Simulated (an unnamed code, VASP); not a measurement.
**GeSbTe3 in VASP and in the unnamed code**

```xyz
5
Lattice="4.9316 0.0000 0.0000 -2.4658 4.2709 0.0000 0.0000 0.0000 9.1570" Properties=species:S:1:pos:R:3 pbc="T T T"
Ge    2.4658    1.4236    0.0000
Sb    0.0000    2.8473    4.5785
Te    0.0000    0.0000    7.7654
Te    0.0000    0.0000    1.3917
Te    2.4658    1.4236    4.5785
```

Change from the starting cell: species swapped into the GaNi3As type (P-6m2, No. 187).

Alike in both runs: functional PBE; k mesh 12 × 12 × 4; occupations gaussian, width 0.1 eV; no spin polarisation.

The unnamed code relaxed the structure, and its values are those at the end. VASP's run is a single point on that final structure, the one shown.

```csv
,VASP,unnamed code
version,VASP 6.6.1,unnamed code
potentials or method,"VASP PAW PBE potentials, release 64 (Ge_d, Sb, Te)","scalar-relativistic, plane waves, PAW"
plane-wave cutoff (eV),520,420
valence electrons in the cell,37,77
```

```csv
,VASP,unnamed code,unnamed code less VASP
gap on the k mesh at the Fermi level (eV),none,none,-
pressure (GPa),0.0,0.0,-0.01
rms of the force components (eV/Å),0.007,0.000,-0.0072
```

A gap of «none» marks a metal or a gap that the smearing closes. The functional is the same, so the differences come from potentials, cutoffs and numerics. VASP's potentials hold 37 valence electrons a cell and the unnamed code's 77, so a difference there can come from the potentials and not from the codes.

Spin-orbit coupling is off throughout.

How long it took:

- unnamed code: 108 s of wall time on 1 thread of an Intel Xeon at 2.7 GHz, started by `dft run input.yaml --threads 1 --pin off --max-ram 2560MiB --backend cpu --events-out ev --progress --plain --runs-dir out`.

Each time is that of a single run on a shared host, so it is rough. The unnamed code's time covers its whole relaxation, of 2 steps. The unnamed code was a development build. These times show the scale of the cost.
